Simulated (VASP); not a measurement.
Wanted: the native input for a VASP 6.6.1 run.

- Task: single point
- Functional: PBE
- Potentials or basis: VASP PAW PBE potentials, release 64 (Be, Al, Tl_d)
- Cutoff: 600 eV
- k mesh: 4 × 4 × 2
- Occupations: gaussian, width 0.2 eV
- Spin: no spin polarisation
- Dipole correction: no
- Further INCAR settings: ALGO = Normal; EDIFF = 1e-06; NBANDS = 29

The structure of BeAl4Tl2 lies in POSCAR:

```
BeAl4Tl2
1.0
    4.7791319765      0.0000000030      0.0000000000
   -2.3895659908      4.1388496982      0.0000000000
    0.0000000000      0.0000000000      8.4351183026
Be Al Tl
1 4 2
Direct
    0.3333333333      0.6666666667      0.5000000000
    0.6666666667      0.3333333333      0.3424767169
    0.6666666667      0.3333333333      0.6575232831
    0.0000000000      0.0000000000      0.6588271803
    0.0000000000      0.0000000000      0.3411728197
    0.6666666667      0.3333333333      0.0000000000
    0.3333333333      0.6666666667      0.0000000000
```

The cell was generated, and may not be a known phase.

The input as run:

INCAR

```
SYSTEM = BeAl4Tl2
  ALGO = Normal
  EDIFF = 1E-6
  ENCUT = 600
  GGA = PE
  GGA_COMPAT = .FALSE.
  ISIF = 2
  ISMEAR = 0
  LASPH = .TRUE.
  LCHARG = .FALSE.
  LREAL = .FALSE.
  LWAVE = .FALSE.
  NBANDS = 29
  NELM = 120
  PREC = Accurate
  SIGMA = 0.2
```

KPOINTS

```
k-points
0
G
  4 4 2
  0 0 0
```

Potentials or basis: VASP PAW PBE potentials, release 64 (Be, Al, Tl_d).

Launch:

```sh
$ cat potpaw_PBE.64/Be/POTCAR potpaw_PBE.64/Al/POTCAR potpaw_PBE.64/Tl_d/POTCAR > POTCAR
$ mpirun -np 1 vasp_std > vasp.out
```

Results of the run:

```
Pressure               : 0.0 GPa
Largest force          : 0.046 eV/Å
Band gap on the k mesh : zero (bands 20 and 21 overlap by 1.01 eV)
```

Caveat: the k points lie up to 0.38 Å⁻¹ apart, too coarse for converged energies and pressures of a metal; spin-orbit coupling is left out, which moves the levels of the heavy elements.

It took 48 s on 1 thread of Intel Xeon 8481C, with other jobs on the host, peak memory 0.33 GiB.
